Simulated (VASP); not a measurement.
Ga7P7H12, 26 atoms in the cell. The cell holds a wire or tube with vacuum around it, 26 atoms: a = 19.300 Å, b = 19.200 Å, c = 3.893 Å, α = 90.00°, β = 90.00°, γ = 90.00°. 

| Quantity | Value |
| --- | --- |
| Program | VASP 6.6.1 |
| Task | single point |
| Functional | PBE |
| Potentials or basis | VASP PAW PBE potentials, release 64 (Ga_d, P, H) |
| Cutoff | 520 eV |
| k mesh | 1 × 1 × 9 |
| Occupations | gaussian, width 0.05 eV |
| Spin | no spin polarisation |
| Dipole correction | no |
| Further INCAR settings | LREAL = Auto; ALGO = Normal; EDIFF = 1e-07; NBANDS = 88 |

Potentials or basis: VASP PAW PBE potentials, release 64 (Ga_d, P, H).

Run with:

```console
$ cat potpaw_PBE.64/Ga_d/POTCAR potpaw_PBE.64/P/POTCAR potpaw_PBE.64/H/POTCAR > POTCAR
$ mpirun -np 1 vasp_std > vasp.out
```

Hardware: 1 thread of Intel(R) Xeon(R) Platinum 8488C (Sapphire Rapids), on a shared host.

Estimate the wall time of this run.

Run time: 37 min on 1 thread of Intel(R) Xeon(R) Platinum 8488C (Sapphire Rapids), with other jobs on the host, peak memory 1.4 GiB. Counts: scf iterations 31, k points 5.
